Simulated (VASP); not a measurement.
Here is a VASP 6.6.1 calculation.

Contents of POSCAR:

```
InP
1.0
    0.0000000000      2.9690636329      2.9690636329
    2.9690636329      0.0000000000      2.9690636329
    2.9690636329      2.9690636329      0.0000000000
In P
1 1
Direct
    0.0000000000      0.0000000000      0.0000000000
    0.7500000000      0.7500000000      0.7500000000
```

INCAR.step1

```
PREC = Accurate
ENCUT = 520
EDIFF = 1E-5
ISMEAR = -1
SIGMA = 0.05
LREAL = False
LASPH = True
NELM = 60
ALGO = Normal
ISIF = 2
LWAVE = True
LCHARG = False
NBANDS = 16
GGA = PE
```

The input INCAR.step2:

```
PREC = Accurate
ENCUT = 520
EDIFF = 1E-6
ISMEAR = -1
SIGMA = 0.05
LREAL = False
LASPH = True
NELM = 60
ALGO = Normal
ISIF = 2
LWAVE = False
LCHARG = False
GGA = PS
LHFCALC = True
AEXX = 0.25
HFSCREEN = 0.207
PRECFOCK = Normal
NBANDS = 16
ISTART = 1
```

File KPOINTS:

```
Automatic mesh
0
Gamma
  4 4 4
```

Potentials or basis: VASP PAW PBE potentials, release 64 (In_d, P).

Command:

```console
$ cat potpaw_PBE.64/In_d/POTCAR potpaw_PBE.64/P/POTCAR > POTCAR
$ cp INCAR.step1 INCAR
$ mpirun -np 1 vasp_std > vasp.out
$ cp INCAR.step2 INCAR
$ mpirun -np 1 vasp_std > vasp.out
```

(1) Predict the pressure.

(2) What does it give for the band gap on the k mesh?

## Answers

(1) -3.0 GPa.

(2) 1.18 eV.

Caveat: the k points lie up to 0.46 Å⁻¹ apart; the PAW data sets were made with another functional, which shifts forces and pressure a little; spin-orbit coupling is left out, which moves the levels of the heavy elements.

The VASP run behind this (2 atoms in its input) took 4.2 min of wall time on one MPI rank of Intel Xeon Platinum 8488C (Sapphire Rapids). The host was shared with other jobs, which can slow a run.
